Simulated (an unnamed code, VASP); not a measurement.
**One calculation of HfPdSe2, two programs**

The input INCAR:

```
PREC = Accurate
ENCUT = 600
EDIFF = 1E-7
ISMEAR = 0
SIGMA = 0.1
LREAL = F
LASPH = T
NELM = 100
ALGO = Normal
ISIF = 3
LWAVE = F
LCHARG = F
GGA = PE
IBRION = 2
NSW = 90
EDIFFG = -0.04
```

File KPOINTS:

```
regular mesh
0
Gamma
  4 4 4
```

The input POSCAR:

```
HfPdSe2
1.0
    4.0975053400      0.0000000000      0.0000000000
    0.0000000000      4.0975053400      0.0000000000
    0.0000000000      0.0000000000      5.9661882700
Hf Pd Se
1 1 2
Direct
    0.0000000000      0.0000000000      0.5000000000
    0.0000000000      0.0000000000      0.0000000000
    0.5000000000      0.5000000000      0.5000000000
    0.5000000000      0.5000000000      0.0000000000
```

Input for the unnamed code:

```yaml
crystal:
  lattice:
    - [4.09750534, 0.0, 0.0]
    - [0.0, 4.09750534, 0.0]
    - [0.0, 0.0, 5.96618827]
  atoms:
    - { symbol: Hf, position: [0.0, 0.0, 0.5] }
    - { symbol: Pd, position: [0.0, 0.0, 0.0] }
    - { symbol: Se, position: [0.5, 0.5, 0.5] }
    - { symbol: Se, position: [0.5, 0.5, 0.0] }
basis:
  ecutwfc: 420
kpoints:
  mp_grid: { grid: [4, 4, 4] }
hamiltonian:
  xc: pbe
scf:
  occupations: { method: gaussian, width: 0.1 }
  lower_state_search: "off"
output:
  forces: true
  stress: true
  eigenvalues: true
relax:
  adjacent_minimum: "off"
  f_tol: 0.04
  max_steps: 70
  cell: { stress_tol: 0.4 }
```

Alike in both runs: task relaxation of cell and atoms; functional PBE; k mesh 4 × 4 × 4; occupations gaussian, width 0.1 eV; no spin polarisation.

|  | VASP | unnamed code |
| --- | --- | --- |
| version | VASP 6.6.1 | unnamed code |
| potentials or method | VASP PAW PBE potentials, release 64 (Hf_pv, Pd, Se), cutoff 600 eV | scalar-relativistic, plane waves, PAW |
| valence electrons in the cell | 32 | 76 |

|  | VASP | unnamed code | unnamed code less VASP |
| --- | --- | --- | --- |
| gap on the k mesh at the Fermi level, each at its own relaxed structure (eV) | none | none | - |
| relaxed volume (Å³/atom) | 20.66 | 20.72 | +0.061 |
| relaxed cell length with the largest relative difference (Å) | 3.756 | 3.763 | +0.0075 |

A gap of «none» marks a metal or a gap that the smearing closes. VASP's potentials hold 32 valence electrons a cell and the unnamed code's 76, so a difference there can come from the potentials and not from the codes.

The k mesh is coarse, so the values compare programs but aren't converged. Neither program's run includes spin-orbit coupling. Noted on VASP's run: the volume moved by over 15 %.

Cost of the runs:

|  | unnamed code | VASP |
| --- | --- | --- |
| wall time | 69 s | not given |
| run on | 1 thread | 1 core |
| processor | Intel Xeon at 2.7 GHz | Intel Xeon 6975P-C (Granite Rapids) |
| launch command | `dft run input.yaml --threads 1 --pin off --max-ram 2560MiB --backend cpu --events-out ev --progress --plain --runs-dir out` | `mpirun -np 1 vasp_std > vasp.out` |

Each run was timed once on a host shared with other jobs, which can slow it. The unnamed code's time covers its whole relaxation, of 8 steps. The unnamed code was a development build.
